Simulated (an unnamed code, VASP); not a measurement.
**Li2O: VASP beside the unnamed code**

```
Li O
1.0
     0.00000    2.28426    2.28426
     2.28426    0.00000    2.28426
     2.28426    2.28426    0.00000
Li O
2 1
Direct
  0.26042 0.23958 0.23958
  0.76042 0.73958 0.73958
  0.99096 0.00904 0.00904
```

Change from the starting cell: mode 4 frozen in at -0.047 Å, equal normal strain along x, y and z +0.0167.

Alike in both runs: task single point; functional LDA; k mesh 10 × 10 × 10; occupations gaussian, width 0.05 eV; no spin polarisation.

|  | VASP | unnamed code |
| --- | --- | --- |
| version | VASP 6.6.1 | unnamed code |
| potentials or method | VASP PAW LDA potentials, release 64 (Li_sv, O), cutoff 750 eV | scalar-relativistic, plane waves, PAW |
| valence electrons in the cell | 12 | 12 |

|  | VASP | unnamed code | unnamed code less VASP |
| --- | --- | --- | --- |
| gap on the k mesh at the Fermi level (eV) | 4.84 | 4.85 | +0.009 |
| least direct gap on the mesh (eV) | 5.47 | 5.47 | -0.004 |
| pressure (GPa) | -4.1 | -3.8 | +0.28 |
| traceless stress, the component that is largest in VASP (GPa) | -0.23 | -0.22 | +0.008 |
| rms of the force components (eV/Å) | 0.191 | 0.188 | -0.0025 |

LDA's correlation is that of Perdew and Zunger in VASP and of Perdew and Wang (1992) in the unnamed code. Atom by atom the forces differ by 0.003 eV/Å (rms over components).

Time and hardware:

- unnamed code: 4.7 s of wall time on 1 thread of an Arm Neoverse N1, started by `dft run input.yaml --threads 1 --pin off --max-ram 2048MiB --backend cpu --events-out ev --progress --plain --runs-dir out`.

Each run was timed once on a host shared with other jobs, which can slow it. A time includes anything else that the run computed. The unnamed code was a development build. These times show the scale of the cost.
